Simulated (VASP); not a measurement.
Wanted: the native input for a VASP 6.6.1 run.

| Property | Result |
| --- | --- |
| Task | single point |
| Functional | PBE |
| Potentials or basis | VASP PAW PBE potentials, release 64 (Yb, B, Ru_pv, Rh_pv) |
| Cutoff | 520 eV |
| k mesh | 4 × 4 × 6, shifted |
| Occupations | fermi-dirac, width 0.1 eV |
| Spin | collinear spin, zero start |
| Starting moments | [0.0, 0.0, 0.0, 0.0, 0.0, 0.0] μB |
| Hubbard terms | Ru d U = 3.15 eV, Yb f U = 5.71 eV |
| Dipole correction | no |
| Further INCAR settings | ALGO = Normal; EDIFF = 1e-07; NBANDS = 50 |

The structure of YbB2Ru2Rh lies in POSCAR:

```
YbB2Ru2Rh
1.0
    2.6612680000      4.7051340000     -0.0433140000
   -2.6934390000      4.7237080000     -0.0596370000
    0.0089880000     -0.0327270000      3.0001460000
Yb B Ru Rh
1 2 2 1
Direct
    0.9713680000      0.0158150000      0.0821870000
    0.4083250000      0.3231120000      0.9046140000
    0.6365960000      0.7275410000      0.0469030000
    0.5862470000      0.4492550000      0.4866040000
    0.4939160000      0.0128450000      0.4972790000
    0.9954660000      0.5137650000      0.4565720000
```

The input as run:

INCAR

```
SYSTEM = YbB2Ru2Rh
ALGO     = Normal         ! electronic algorithm
EDIFF    = 1E-7           ! SCF threshold, eV
ENCUT    = 520            ! plane-wave cutoff, eV
GGA      = PE             ! functional
ISIF     = 2              ! what is computed and relaxed
ISMEAR   = -1             ! smearing method
ISPIN    = 2              ! spin polarisation
LASPH    = .TRUE.         ! aspherical terms in the spheres
LCHARG   = .FALSE.        ! write CHGCAR
LDAU     = .TRUE.         ! DFT+U
LDAUJ    = 0 0 0 0      
LDAUL    = 3 -1 2 -1      ! shell
LDAUPRINT= 1            
LDAUTYPE = 2            
LDAUU    = 5.71 0 3.15 0  ! U, eV
LMAXMIX  = 6              ! l up to which the mixer works
LORBIT   = 11             ! projections on sites
LREAL    = .FALSE.        ! projectors in reciprocal space
LWAVE    = .FALSE.        ! write WAVECAR
MAGMOM   = 0 0 0 0 0 0    ! initial moments
NBANDS   = 50             ! bands
NELM     = 150            ! most SCF steps
PREC     = Accurate       ! precision mode
SIGMA    = 0.1            ! smearing width, eV
```

KPOINTS

```
Automatic mesh
0
Gamma
  4 4 6
  0.5 0 0.5
```

Potentials or basis: VASP PAW PBE potentials, release 64 (Yb, B, Ru_pv, Rh_pv).

The run is started by

```sh
$ cat potpaw_PBE.64/Yb/POTCAR potpaw_PBE.64/B/POTCAR potpaw_PBE.64/Ru_pv/POTCAR potpaw_PBE.64/Rh_pv/POTCAR > POTCAR
$ mpirun -np 1 vasp_std > vasp.out
```

Results of the run:

The pressure is 22.5 GPa. The largest force is 4.464 eV/Å, the net moment is 0.00 μB per cell and the valence electrons inside the program's atomic spheres are Yb 22.58; B 1.88, 1.90; Ru 13.10, 13.18; Rh 13.98.

Caveat: the stress differs along the axes, from 15 to 28 GPa; no moment was typed at the start, so none could form; forces of over 1 eV/Å act on the atoms, so gaps and moduli don't describe the material at rest.

Wall time 13 min on 1 thread of Intel(R) Xeon(R) Platinum 8559C (Emerald Rapids), on a shared host, peak memory 0.45 GiB.
